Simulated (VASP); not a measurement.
Wanted: the native input for a VASP 6.6.1 run.

| Item | Value |
| --- | --- |
| Task | single point |
| Functional | PBE |
| Dispersion | D3(BJ) |
| Potentials or basis | VASP PAW PBE potentials, release 64 (Pt, S) |
| Cutoff | 400 eV |
| k mesh | 12 × 12 × 1 |
| Occupations | gaussian, width 0.1 eV |
| Spin | no spin polarisation |
| Dipole correction | yes |
| Further INCAR settings | ALGO = Normal; EDIFF = 1e-06; NBANDS = 18; NELMDL = -8 |

The structure of PtS2 lies in POSCAR:

```
PtS2
1.0
    3.4282869062      0.0000000000      0.0000000000
   -1.7141434531      2.9689835522      0.0000000000
    0.0000000000      0.0000000000     23.1700237591
Pt S
1 2
Direct
    0.0000000000      0.0000000000      0.2553949017
    0.3333333333      0.6666666667      0.3165733430
    0.3333333333      0.6666666667      0.1942164603
```

The input as run:

INCAR

```
SYSTEM = PtS2
  PREC = Accurate
  ENCUT = 400
  EDIFF = 1E-6
  ISMEAR = 0
  SIGMA = 0.1
  LREAL = .FALSE.
  LASPH = .TRUE.
  NELM = 120
  ALGO = Normal
  ISIF = 2
  LWAVE = .FALSE.
  LCHARG = .TRUE.
  LDIPOL = .TRUE.
  IDIPOL = 3
  DIPOL = 0.5 0.5 0.255
  GGA = PE
  IVDW = 12
  LELF = .TRUE.
  LVHAR = .TRUE.
  LVACPOTAV = .TRUE.
  NBANDS = 18
  GGA_COMPAT = .FALSE.
  NELMDL = -8
```

KPOINTS

```
Automatic mesh
0
G
  12 12 1
  0 0 0
```

Potentials or basis: VASP PAW PBE potentials, release 64 (Pt, S).

Run with:

```sh
$ cat potpaw_PBE.64/Pt/POTCAR potpaw_PBE.64/S/POTCAR > POTCAR
$ mpirun -np 1 vasp_std > vasp.out
```

It gave:

```yaml
Largest_force: 0.061 eV/Å
Band_gap_on_the_k_mesh: zero (bands 11 and 12 overlap by 0.64 eV)
Dispersion_energy_per_atom: -0.284 eV
```

Caveat: spin-orbit coupling is left out, which moves the levels of the heavy elements.

It took 72 s on 1 thread of Intel Xeon 8481C (shared host), peak memory 0.3 GiB.
